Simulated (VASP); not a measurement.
Here is a VASP 6.6.1 calculation.

INCAR

```
SYSTEM = P2F
PREC = Accurate
ENCUT = 520
EDIFF = 1E-6
ISMEAR = 0
SIGMA = 0.05
LREAL = .False.
LASPH = .True.
NELM = 150
ALGO = Normal
ISIF = 2
LWAVE = .False.
LCHARG = .False.
ISPIN = 2
MAGMOM = 0 0 1
LORBIT = 11
LDIPOL = .True.
IDIPOL = 3
DIPOL = 0.5 0.5 0.308
GGA = PE
IVDW = 12
IBRION = 2
NSW = 36
EDIFFG = -0.025
LUSENCCL = .False.
```

KPOINTS

```
regular mesh
0
Gamma
  9 9 1
  0 0 0
```

File POSCAR:

```
P2F
1.0
    3.2540552129      0.0000000000      0.0000000000
   -1.6270276064      2.8180944797      0.0000000000
    0.0000000000      0.0000000000     16.7452459544
P F
2 1
Selective dynamics
Direct
    0.3333333333      0.6666666667      0.3132379165  F F F
    0.6666666667      0.3333333333      0.2388737682  F F F
    0.8333333333      1.0000000000      0.3708264749  F F T
```

Potentials or basis: VASP PAW PBE potentials, release 64 (P, F).

Launch:

```bash
$ cat potpaw_PBE.64/P/POTCAR potpaw_PBE.64/F/POTCAR > POTCAR
$ mpirun -np 1 vasp_std > vasp.out
```

Question: Predict the energy gained by relaxing.

Answer: 155.0 meV/atom.

Question: What does it give for the net moment?

Answer: 0.25 μB per cell.

Question: What does it give for the dispersion energy per atom?

Answer: -0.176 eV.

Final structure:
```cif
data_structure
_symmetry_space_group_name_H-M 'P 1'
_symmetry_Int_Tables_number 1
_cell_length_a 3.2541
_cell_length_b 3.2541
_cell_length_c 16.7452
_cell_angle_alpha 90.000
_cell_angle_beta 90.000
_cell_angle_gamma 120.000
_cell_volume 153.56
loop_
_atom_site_label
_atom_site_type_symbol
_atom_site_fract_x
_atom_site_fract_y
_atom_site_fract_z
_atom_site_occupancy
P1 P 0.33333 0.66667 0.31324 1
P2 P 0.66667 0.33333 0.23887 1
F1 F 0.83333 0.00000 0.39126 1
```

Caveat: a moment this small can come from the mesh or the smearing.

Time and hardware: the PBE+D3(BJ) relaxation behind this (3 atoms in its input) needed 11 min of wall time on one NVIDIA H100 GPU, with one MPI rank of AMD EPYC 7R13 (Zen 3). The host and GPU were shared with other jobs.
